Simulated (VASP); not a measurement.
Input of a VASP 6.6.1 run:

The input INCAR:

```
ALGO = Normal
EDIFF = 1E-6
ENCUT = 400
GGA = PE
GGA_COMPAT = False
ISIF = 2
ISMEAR = -1
LASPH = True
LCHARG = False
LREAL = False
LWAVE = False
NBANDS = 90
NELECT = 146.0
NELM = 120
PREC = Accurate
SIGMA = 0.05
```

The input KPOINTS:

```
k-points
0
Gamma
  1 1 1
```

File POSCAR:

```
Na3Al4Cl16
1.0
    6.6831700000      0.0000000000      0.0000000000
    0.0000000000      9.9848600000      0.0000000000
    0.0000000000      0.0000000000     10.4252200000
Na Al Cl
3 4 16
Direct
    0.4453425545      0.0961555795      0.4383408695
    0.4801314346      0.5914754939      0.0700033189
    0.6797971621      0.5282097095      0.5836903202
    0.6268731755      0.2388916820      0.8096327943
    0.9436240586      0.7443569564      0.2686657931
    0.3421879138      0.7547226501      0.7178649467
    0.0784358321      0.2506394682      0.2338847526
    0.7584424757      0.0752339041      0.9070504028
    0.8111270550      0.9095270239      0.3714837672
    0.2664005255      0.5519356305      0.6274399965
    0.2283497203      0.3827795282      0.0717490854
    0.6861713827      0.4453142057      0.8621784480
    0.9164513247      0.5529671923      0.3655270584
    0.2516620107      0.9054508526      0.5947979995
    0.1888325450      0.0464002500      0.1788835152
    0.7256436691      0.2292671104      0.5966205030
    0.8644849675      0.7464401103      0.0712790713
    0.2764556341      0.7718585939      0.9203546784
    0.2368337181      0.3241808097      0.4122982537
    0.2986307396      0.2217857837      0.7961846369
    0.2680614140      0.7512473885      0.2741620800
    0.6744254598      0.7568859253      0.7038796304
    0.7710861762      0.2211448132      0.2444073123
```

Potentials or basis: VASP PAW PBE potentials, release 64 (Na_pv, Al, Cl).

Command:

```console
$ cat potpaw_PBE.64/Na_pv/POTCAR potpaw_PBE.64/Al/POTCAR potpaw_PBE.64/Cl/POTCAR > POTCAR
$ mpirun -np 1 vasp_gam > vasp.out
```

(1) Estimate the largest force.

Answers

(1) 2.239 eV/Å.

Caveat: the k points lie up to 0.94 Å⁻¹ apart, too coarse for converged energies, forces and pressures; the cell carries a net charge on a neutralising background, which shifts energy and pressure.

The PBE single point behind this (23 atoms in its input) took 2.4 min (wall time) on one MPI rank of Intel Xeon 8259CL. The host was shared with other jobs.
